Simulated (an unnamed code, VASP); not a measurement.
## C5N: VASP beside the unnamed code

```
C N
1.0
     3.64732    0.00000    0.00000
    -1.66588    3.93102    0.00000
     0.00000    0.00000   23.13096
C N
10 2
Direct
  0.50018 0.33339 0.17293
  0.49982 0.66661 0.17293
  0.50018 0.83339 0.22621
  0.49982 0.16661 0.22621
  0.50002 0.33532 0.27947
  0.49998 0.66468 0.27947
  0.50013 0.83665 0.33297
  0.49987 0.16335 0.33297
  0.49976 0.35443 0.38178
  0.50024 0.64557 0.38178
  0.99976 0.60443 0.49851
  0.99976 0.60443 0.54606
```

Alike in both runs: task single point; functional PBE; dispersion D3(BJ); k mesh 8 × 7 × 1; occupations gaussian, width 0.05 eV; no spin polarisation.

|  | VASP | unnamed code |
| --- | --- | --- |
| version | VASP 6.6.1 | unnamed code |
| potentials or method | VASP PAW PBE potentials, release 64 (C, N) | scalar-relativistic, plane waves, PAW |
| plane-wave cutoff (eV) | 520 | 420 |
| valence electrons in the cell | 50 | 50 |

```csv
,VASP,unnamed code,unnamed code less VASP
gap on the k mesh at the Fermi level (eV),none,none,-
rms of the force components (eV/Å),1.700,1.633,-0.0671
```

Atom by atom the forces differ by 0.425 eV/Å (rms over components). A gap of «none» marks a metal or a gap that the smearing closes. The unnamed code's warnings: xc potential rough in thin density.

Noted on VASP's run: the standard files for N, O and F lose accuracy on very short bonds.

Cost of the runs:

|  | VASP | unnamed code |
| --- | --- | --- |
| wall time | not given | 30 s |
| run on | 1 core | 1 thread |
| processor | Intel Xeon 8259CL | Intel Xeon Platinum 8488C (Sapphire Rapids) |
| launch command | `mpirun -np 1 vasp_std > vasp.out` | `dft run input.yaml --threads 1 --pin off --max-ram 3072MiB --backend cpu --events-out ev --progress --plain --runs-dir out` |

Each run was timed once on a shared host, so it is rough. A time includes anything else that the run computed. The unnamed code was a development build. These times show the scale of the cost.
